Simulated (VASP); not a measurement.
TmInF4: single point with PBE

TmInF4:

```
Tm In F
1.0
     3.80147    0.00000    0.00000
     0.00000    3.80147    0.00000
     0.00000    0.00000    6.61617
Tm In F
1 1 4
Cartesian
  1.9007 1.9007 3.3081
  0.0000 0.0000 0.0000
  1.9007 0.0000 4.5542
  0.0000 1.9007 2.0619
  1.9007 0.0000 2.0619
  0.0000 1.9007 4.5542
```

The cell was generated, and may not be a known phase.

| Property | Result |
| --- | --- |
| Program | VASP 6.6.1 |
| Task | single point |
| Functional | PBE |
| Potentials or basis | VASP PAW PBE potentials, release 64 (Tm, In_d, F) |
| Cutoff | 600 eV |
| k mesh | 3 × 3 × 2 |
| Occupations | gaussian, width 0.15 eV |
| Spin | no spin polarisation |

```json
{"Pressure": "2.4 GPa", "Largest force": "0.637 eV/Å", "Band gap on the k mesh": "zero (bands 32 and 33 overlap by 0.07 eV)"}
```

Forces in eV/Å, atoms in the order of the input:
```
Tm   0.000  0.000  0.000
In   0.000  0.000  0.000
F    0.000  0.000  0.637
F    0.000  0.000 -0.637
F    0.000  0.000 -0.637
F    0.000  0.000  0.637
```

Stress tensor (GPa, compression positive):
```
3.34 0.00 0.00
0.00 3.34 0.00
0.00 0.00 0.66
```

Levels at points of the mesh, in eV from the Fermi level:
| k point | band 29 | band 30 | band 31 | band 32 | band 33 | band 34 | band 35 | band 36 |
| --- | --- | --- | --- | --- | --- | --- | --- | --- |
| (0.00, 0.00, 0.00) | -0.23 | -0.10 | -0.09 | -0.06 | -0.06 | 5.55 | 6.24 | 6.97 |
| (0.00, 0.00, 0.50) | -0.23 | -0.11 | -0.06 | -0.06 | 0.02 | 4.30 | 6.43 | 6.97 |

It took 100 s on 1 thread of Intel Xeon 8481C, with other jobs on the host, peak memory 0.24 GiB.

Caveat: the k points lie up to 0.55 Å⁻¹ apart; spin-orbit coupling is left out, which moves the levels of the heavy elements; the run has no spin polarisation; semilocal functionals describe open f shells poorly, which spoils levels, moments and volumes. Spin polarisation is off, so any magnetic state and its effect on volume and gap are missing.
